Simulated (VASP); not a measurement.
# C in VASP: single point with PBEsol+D4

Aim: the single point of C with PBEsol+D4.

Program: VASP 6.6.1. These are calculated values, not measurements. Logs are shortened: lines on timing, memory, paths and dates and some standing lists are left out, and cuts for length are marked.

## 1. The cell of the first run

The cell holds a slab with vacuum, 8 atoms: a = 4.914 Å, b = 4.914 Å, c = 21.483 Å, α = 90.00°, β = 90.00°, γ = 120.00°.

## 2. Single point, PBEsol+D4

The input, INCAR:

```
SYSTEM = C
PREC = Accurate
ENCUT = 520
EDIFF = 1E-6
ISMEAR = 0
SIGMA = 0.04
LREAL = .FALSE.
LASPH = .TRUE.
NELM = 120
ALGO = Normal
ISIF = 2
LWAVE = .FALSE.
LCHARG = .FALSE.
LDIPOL = .TRUE.
IDIPOL = 3
DIPOL = 0.5 0.5 0.633
GGA = PS
IVDW = 13
NBANDS = 26
GGA_COMPAT = .FALSE.
NELMDL = -8
```

The input, KPOINTS:

```
Automatic mesh
0
G
  9 9 1
  0 0 0
```

The input, POSCAR:

```
C
1.0
    4.9137360773      0.0000000000      0.0000000000
   -2.4568680386      4.2554202705      0.0000000000
    0.0000000000      0.0000000000     21.4827011306
C
8
Direct
    0.8341412926      0.3348349914      0.6320929260
    0.8340270321      0.8325253741      0.6320929260
    0.3333333333      0.3333333333      0.6371851530
    0.3318316753      0.8326396345      0.6320929260
    0.0015016581      0.1674746259      0.6320929260
    0.0000000000      0.6666666667      0.6371851530
    0.4991920408      0.1673603655      0.6320929260
    0.4993063012      0.6651650086      0.6320929260
```

Potentials or basis: VASP PAW PBE potentials, release 64 (C).

The run is started by

```bash
$ cat potpaw_PBE.64/C/POTCAR > POTCAR
$ mpirun -np 1 vasp_std > vasp.out
```

OUTCAR:

```text
SYSTEM = C
   PREC = Accurate
   ENCUT = 520
   EDIFF = 1E-6
   ISMEAR = 0
   LREAL = .FALSE.
   LASPH = .TRUE.
   NELM = 120
   ISIF = 2
   GGA = PS
   IVDW = 13
   NELMDL = -8

 ion  position               nearest neighbor table
   1  0.834  0.335  0.632-   6 1.42   5 1.42   7 1.43
   2  0.834  0.833  0.632-   6 1.42   8 1.42   5 1.43
   3  0.333  0.333  0.637-   5 1.42   7 1.42   8 1.42
   4  0.332  0.833  0.632-   6 1.42   7 1.42   8 1.43
   5  0.002  0.167  0.632-   3 1.42   1 1.42   2 1.43
   6  0.000  0.667  0.637-   2 1.42   4 1.42   1 1.42
   7  0.499  0.167  0.632-   3 1.42   4 1.42   1 1.43
   8  0.499  0.665  0.632-   3 1.42   2 1.42   4 1.43

  LATTYP: Found a hexagonal cell.
 ALAT       =     4.9137360773
 C/A-ratio  =     4.3719688629

  Lattice vectors:

 A1 = (   4.9137360773,   0.0000000000,   0.0000000000)
 A2 = (  -2.4568680386,   4.2554202705,   0.0000000000)
 A3 = (   0.0000000000,   0.0000000000,  21.4827011306)

Analysis of symmetry for initial positions (statically):
=====================================================================
 Subroutine PRICEL returns:
 Original cell was already a primitive cell.

 Routine SETGRP: Setting up the symmetry group for a
 hexagonal supercell.

 Subroutine GETGRP returns: Found  6 space group operations
 (whereof  2 operations were pure point group operations)
 out of a pool of 24 trial point group operations.

The static configuration has the point symmetry C_1h.
 The point group associated with its full space group is C_3v.

Analysis of symmetry for dynamics (positions and initial velocities):
=====================================================================
 Subroutine PRICEL returns:
 Original cell was already a primitive cell.

 Routine SETGRP: Setting up the symmetry group for a
 hexagonal supercell.

 Subroutine GETGRP returns: Found  6 space group operations
 (whereof  2 operations were pure point group operations)
 out of a pool of 24 trial point group operations.

The dynamic configuration has the point symmetry C_1h.
 The point group associated with its full space group is C_3v.

 Subroutine INISYM returns: Found  6 space group operations
 (whereof  2 operations are pure point group operations),
 and found     1 'primitive' translations

----------------------------------------------------------------------------------------

                                     Primitive cell

  volume of cell :     449.2035

  direct lattice vectors                    reciprocal lattice vectors
     4.913736077  0.000000000  0.000000000     0.203511134  0.117497208  0.000000000
    -2.456868039  4.255420271  0.000000000     0.000000000  0.234994416  0.000000000
     0.000000000  0.000000000 21.482701131     0.000000000  0.000000000  0.046549081

  length of vectors
     4.913736077  4.913736077 21.482701131     0.234994416  0.234994416  0.046549081

  position of ions in fractional coordinates (direct lattice)
     0.834141293  0.334834991  0.632092926
     0.834027032  0.832525374  0.632092926
     0.333333333  0.333333333  0.637185153
     0.331831675  0.832639634  0.632092926
     0.001501658  0.167474626  0.632092926
     0.000000000  0.666666667  0.637185153
     0.499192041  0.167360366  0.632092926
     0.499306301  0.665165009  0.632092926

  ion indices of the primitive-cell ions
   primitive index   ion index
                 1           1
                 2           2
                 3           3
                 4           4
                 5           5
                 6           6
                 7           7
                 8           8

----------------------------------------------------------------------------------------

 KPOINTS: Automatic mesh

Automatic generation of k-mesh.
 Grid dimensions read from file:
 generate k-points for:    9    9    1

 Generating k-lattice:

  Cartesian coordinates                     Fractional coordinates (reciprocal lattice)
     0.022612348  0.013055245  0.000000000     0.111111111  0.000000000  0.000000000
     0.000000000  0.026110491  0.000000000     0.000000000  0.111111111  0.000000000
     0.000000000  0.000000000  0.046549081     0.000000000  0.000000000  1.000000000

  Length of vectors
     0.026110491  0.026110491  0.046549081

  Shift w.r.t. Gamma in fractional coordinates (k-lattice)
     0.000000000  0.000000000  0.000000000

 Subroutine IBZKPT returns following result:
 ===========================================

 Found     12 irreducible k-points:

 Following reciprocal coordinates:
            Coordinates               Weight
  0.000000  0.000000  0.000000      1.000000
  0.111111  0.000000  0.000000      6.000000
  0.222222  0.000000  0.000000      6.000000
  0.333333  0.000000  0.000000      6.000000
  0.444444  0.000000  0.000000      6.000000
  0.111111  0.111111  0.000000      6.000000
  0.222222  0.111111  0.000000     12.000000
  0.333333  0.111111  0.000000     12.000000
  0.444444  0.111111  0.000000      6.000000
  0.222222  0.222222  0.000000      6.000000
  0.333333  0.222222  0.000000     12.000000
  0.333333  0.333333  0.000000      2.000000
   k-points           NKPTS =     12   k-points in BZ     NKDIM =     12   number of bands    NBANDS=     26
   number of dos      NEDOS =    301   number of ions     NIONS =      8
   total plane-waves  NPLWV = 256000
   dimension x,y,z NGX =    40 NGY =   40 NGZ =  160
   dimension x,y,z NGXF=    80 NGYF=   80 NGZF=  320
   ions per type =               8
   NGX,Y,Z   is equivalent  to a cutoff of  13.53, 13.53, 12.38 a.u.
   NGXF,Y,Z  is equivalent  to a cutoff of  27.07, 27.07, 24.76 a.u.
 SYSTEM =  C
   PREC   = accura    normal or accurate (medium, high low for compatibility)
   ISTART =      0    job   : 0-new  1-cont  2-samecut
   ICHARG =      2    charge: 1-file 2-atom 10-const
   ISPIN  =      1    spin polarized calculation?
   LNONCOLLINEAR =      F non collinear calculations
   LSORBIT =      F    spin-orbit coupling
   LASPH  =      T    aspherical Exc in radial PAW
   ENCUT  =  520.0 eV  38.22 Ry    6.18 a.u.   9.14  9.14 39.94*2*pi/ulx,y,z
   NELM   =    120;   NELMIN=  2; NELMDL= -8     # of ELM steps
   EDIFF  = 0.1E-05   stopping-criterion for ELM
   LREAL  =      F    real-space projection
   EDIFFG = 0.1E-04   stopping-criterion for IOM
   NSW    =      0    number of steps for IOM
   IBRION =     -1    ionic relax: 0-MD 1-quasi-New 2-CG
   NFREE  =      0    steps in history (QN), initial steepest desc. (CG)
   ISIF   =      2    stress and relaxation
   ISYM   =      2    0-nonsym 1-usesym 2-fastsym
   POTIM  = 0.5000    time-step for ionic-motion
   TEBEG  =    0.0;   TEEND  =   0.0 temperature during run
   PSTRESS=    0.0 pullay stress
   NELECT =      32.0000    total number of electrons
   NUPDOWN=      -1.0000    fix difference up-down
   EMIN   =  10.00;   EMAX   =-10.00  energy-range for DOS
   EFERMI =   0.00;   METHOD = LEGACY
   ISMEAR =     0;   SIGMA  =   0.04  broadening in eV -4-tet -1-fermi 0-gaus
   EFERMI_NEDOS =   21; number of points for ismear=-14 and -15
   IALGO  =     38    algorithm
   IMIX   =      4    mixing-type and parameters
     AMIX     =   0.40;   BMIX     =  1.00
     AMIX_MAG =   1.60;   BMIX_MAG =  1.00
  volume/ion in A,a.u.               =      56.15       378.92
  Fermi-wavevector in a.u.,A,eV,Ry     =   0.678647  1.282456  6.266318  0.460561
  Thomas-Fermi vector in A             =   1.756612
   LORBIT       =      0    0 simple, 1 ext, 2 COOP (PROOUT), +10 PAW based schemes
   GGA     = PS    functional components
   LHFCALC =     F    Hartree Fock is set to
   AEXX    =    0.0000 exact exchange contribution
   IVDW    =    13    specifies the selected vdW correction
   LEPSILON=     F    determine dielectric tensor
   LRPA    =     F    only Hartree local field effects (RPA)
 non-spin polarized calculation
 Gauss-broadening in eV      SIGMA  =   0.04
  energy-cutoff  :      520.00
  volume of cell :      449.20
 maximum number of plane-waves:     12122
 NGX is ok and might be reduce to    40

 dipolmoment           0.000000      0.000000      0.000005 electrons x Angstroem

 number of electron      32.0000000 magnetization

 dipolmoment           0.000000      0.000000     -0.000038 electrons x Angstroem

 Free energy of the ion-electron system (eV)
  ---------------------------------------------------
  ext. energy  EPLUGINS =         0.00000000
  ---------------------------------------------------
  free energy    TOTEN  =       -76.96411118 eV

  energy without entropy =      -76.96299673  energy(sigma->0) =      -76.96355395

 E-fermi :  -2.9002     XC(G=0):  -2.0293

 val. band max:       -2.9002423669   @ k =   0.3333   0.3333   0.0000
 cond. band min:      -2.9002423004   @ k =   0.3333   0.3333   0.0000
 fundamental gap:      0.0000000664
 Fermi energy:        -2.9002423337

 k-point     1 :       0.0000    0.0000    0.0000
  band No.  band energies     occupation
      1     -22.4497      2.00000
      2     -17.2017      2.00000
      3     -17.0797      2.00000
      4     -17.0797      2.00000
      5     -16.1937      2.00000
      6     -16.1937      2.00000
[... 18 lines left out ...]
     25       4.1314      0.00000
     26       4.6355      0.00000

 k-point     2 :       0.1111    0.0000    0.0000
  band No.  band energies     occupation
      1     -22.3762      2.00000
      2     -17.9173      2.00000
      3     -17.3870      2.00000
      4     -17.3344      2.00000
      5     -15.8172      2.00000
      6     -15.8039      2.00000
[... 18 lines left out ...]
     25       4.2324      0.00000
[... 260 lines left out ...]
     25       4.1285      0.00000
     26       4.2374      0.00000

 k-point    12 :       0.3333    0.3333    0.0000
  band No.  band energies     occupation
      1     -20.5192      2.00000
      2     -20.5192      2.00000
      3     -20.4189      2.00000
      4     -15.4376      2.00000
      5     -15.4376      2.00000
      6     -13.5423      2.00000
[... 18 lines left out ...]
     25       3.9942      0.00000
     26       3.9942      0.00000

------------------------ aborting loop because EDIFF is reached ----------------------------------------

 vacuum level on the upper side and lower side of the slab       (xc-potential included)        -0.135        -0.132

  DFT-D4 for vdW energy calculation

  Edisp (eV):   -0.39100

  FORCE on cell =-STRESS in cart. coord.  units (eV):
  Direction    XX          YY          ZZ          XY          YZ          ZX
  --------------------------------------------------------------------------------------
  -------------------------------------------------------------------------------------
  Total       0.16710     0.16710    -0.35139     0.00000     0.00000     0.00000
  in kB       0.59601     0.59601    -1.25331     0.00000     0.00000     0.00000
  external pressure =       -0.02 kB  Pullay stress =        0.00 kB

 VOLUME and BASIS-vectors are now :
 -----------------------------------------------------------------------------
  energy-cutoff  :      520.00
  volume of cell :      449.20
      direct lattice vectors                 reciprocal lattice vectors
     4.913736077  0.000000000  0.000000000     0.203511134  0.117497208  0.000000000
    -2.456868039  4.255420271  0.000000000     0.000000000  0.234994416  0.000000000
     0.000000000  0.000000000 21.482701131     0.000000000  0.000000000  0.046549081

 POSITION                                       TOTAL-FORCE (eV/Angst)
 -----------------------------------------------------------------------------------
      3.27610      1.42486     13.57906        -0.023996     -0.435521      0.469440
      2.05278      3.54275     13.57906        -0.365174      0.238541      0.469440
      0.81896      1.41847     13.68846        -0.000000      0.000000     -1.408321
     -0.41515      3.54323     13.57906         0.389170      0.196980      0.469440
     -0.40408      0.71267     13.57906        -0.365174     -0.238541      0.469440
     -1.63791      2.83695     13.68846        -0.000000     -0.000000     -1.408321
      2.04172      0.71219     13.57906         0.389170     -0.196980      0.469440
      0.81924      2.83056     13.57906        -0.023996      0.435521      0.469440
 -----------------------------------------------------------------------------------
    total drift:                               -0.000050     -0.000006     -0.000164

  FREE ENERGIE OF THE ION-ELECTRON SYSTEM (eV)
  ---------------------------------------------------
  free  energy   TOTEN  =       -77.3551158994 eV

  energy  without entropy=      -77.3540014509  energy(sigma->0) =      -77.35455868

 vacuum level on the upper side and lower side of the slab         1.270         1.272
```

Wall time 5.4 min (1 thread of Intel Xeon 8481C, shared host); peak memory 0.59 GiB.

What came out:

```
Free energy                : -77.3551 eV
Largest force              : 1.408 eV/Å
Band gap on the k mesh     : zero (filled and empty bands touch)
Dispersion energy per atom : -0.049 eV
```

Forces in eV/Å, atoms in the order of the input:
```
C   -0.024 -0.436  0.469
C   -0.365  0.239  0.469
C    0.000  0.000 -1.408
C    0.389  0.197  0.469
C   -0.365 -0.239  0.469
C    0.000  0.000 -1.408
C    0.389 -0.197  0.469
C   -0.024  0.436  0.469
```

Levels at points of the mesh, in eV from the Fermi level:
| k point | band 13 | band 14 | band 15 | band 16 | band 17 | band 18 | band 19 | band 20 |
| --- | --- | --- | --- | --- | --- | --- | --- | --- |
| (0.00, 0.00, 0.00) | -2.99 | -2.43 | -2.32 | -2.32 | 1.57 | 1.65 | 1.65 | 3.45 |

Caveat: the PAW data sets were made with another functional, which shifts forces and pressure a little.
